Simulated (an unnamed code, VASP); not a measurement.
**GaN: VASP beside the unnamed code**

```
Ga N
1.0
     3.28265    0.00000    0.00000
    -1.64133    2.84286    0.00000
     0.00000    0.00000    5.33276
Ga N
2 2
Direct
  0.33333 0.66667 0.00000
  0.66667 0.33333 0.50000
  0.33333 0.66667 0.37500
  0.66667 0.33333 0.87500
```

Alike in both runs: task single point; functional PBE; k mesh 6 × 6 × 4; no spin polarisation.

|  | VASP | unnamed code |
| --- | --- | --- |
| version | VASP 6.6.1 | unnamed code |
| potentials or method | VASP PAW PBE potentials, release 64 (Ga_d, N), cutoff 600 eV | plane waves, PAW |
| occupations | gaussian, width 0.01 eV | fixed |
| valence electrons in the cell | 36 | 36 |

|  | VASP | unnamed code | unnamed code less VASP |
| --- | --- | --- | --- |
| pressure (GPa) | -8.6 | -8.6 | +0.02 |
| traceless stress, the component that is largest in VASP (GPa) | 0.92 | 0.90 | -0.014 |

Cost of the runs:

|  | VASP | unnamed code |
| --- | --- | --- |
| wall time | not given | 1.9 s |
| run on | 1 core | 1 thread |
| processor | Intel Xeon 8259CL | Arm Neoverse V2 |
| launch command | `mpirun -np 1 vasp_std > vasp.out` | not recorded |

Each time is that of a single run on a host shared with other jobs, which can slow it. A time includes anything else that the run computed. The unnamed code was a development build. These times show the scale of the cost.
